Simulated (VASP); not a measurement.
Wanted: the native input for a VASP 6.6.1 run.

| Quantity | Value |
| --- | --- |
| Task | single point |
| Functional | LDA |
| Potentials or basis | VASP PAW LDA potentials, release 64 (Al, Ru_pv) |
| Cutoff | 520 eV |
| k mesh | 20 × 20 × 20 |
| Occupations | gaussian, width 0.15 eV |
| Spin | collinear spin, ferromagnetic start |
| Starting moments | [0.0, 0.0, 1.312] μB |
| Fixed moment | 1.3125 μB |
| Dipole correction | no |
| Further INCAR settings | ALGO = Normal; EDIFF = 1e-06; NBANDS = 21 |

The structure of Al2Ru lies in POSCAR:

```
Al2Ru
1.0
   -1.4077682916      1.4077682916      3.7934989081
    1.4077682916     -1.4077682916      3.7934989081
    1.4077682916      1.4077682916     -3.7934989081
Al Ru
2 1
Direct
    0.6590860915      0.6590860915      0.0000000000
    0.3409139085      0.3409139085      0.0000000000
    0.0000000000      0.0000000000      0.0000000000
```

These files were run (other wordings do the same):

INCAR

```
SYSTEM = Al2Ru
PREC     = Accurate       ! precision mode
ENCUT    = 520            ! plane-wave cutoff, eV
EDIFF    = 1E-6           ! SCF threshold, eV
ISMEAR   = 0              ! smearing method
SIGMA    = 0.15           ! smearing width, eV
LREAL    = .FALSE.        ! projectors in reciprocal space
LASPH    = .TRUE.         ! aspherical terms in the spheres
NELM     = 150            ! most SCF steps
ALGO     = Normal         ! electronic algorithm
ISIF     = 2              ! what is computed and relaxed
LWAVE    = .FALSE.        ! write WAVECAR
LCHARG   = .FALSE.        ! write CHGCAR
ISPIN    = 2              ! spin polarisation
MAGMOM   = 0 0 1.312      ! initial moments
LORBIT   = 11             ! projections on sites
NUPDOWN  = 1.3125         ! fixed moment
LMAXMIX  = 4              ! l up to which the mixer works
NBANDS   = 21             ! bands
```

KPOINTS

```
regular mesh
0
G
  20 20 20
  0 0 0
```

Potentials or basis: VASP PAW LDA potentials, release 64 (Al, Ru_pv).

Run with:

```console
$ cat potpaw_LDA.64/Al/POTCAR potpaw_LDA.64/Ru_pv/POTCAR > POTCAR
$ mpirun -np 1 vasp_std > vasp.out
```

It gave:

| Property | Result |
| --- | --- |
| Pressure | 109.8 GPa |
| Largest force | 1.431 eV/Å |
| Net moment | 1.31 μB per cell |
| Site moments | Al +0.09; Ru +0.72 μB |
| Valence electrons inside the program's atomic spheres | Al 1.06; Ru 13.58 |

Caveat: the stress differs along the axes, from 106 to 112 GPa; the total moment is fixed, so each spin has its own Fermi level and the state may be an excited one; forces of over 1 eV/Å act on the atoms, so gaps and moduli don't describe the material at rest.

Run time: 8.3 min on 1 thread of Oxide Virtual Turin-like Processor, with other jobs on the host, peak memory 0.61 GiB.
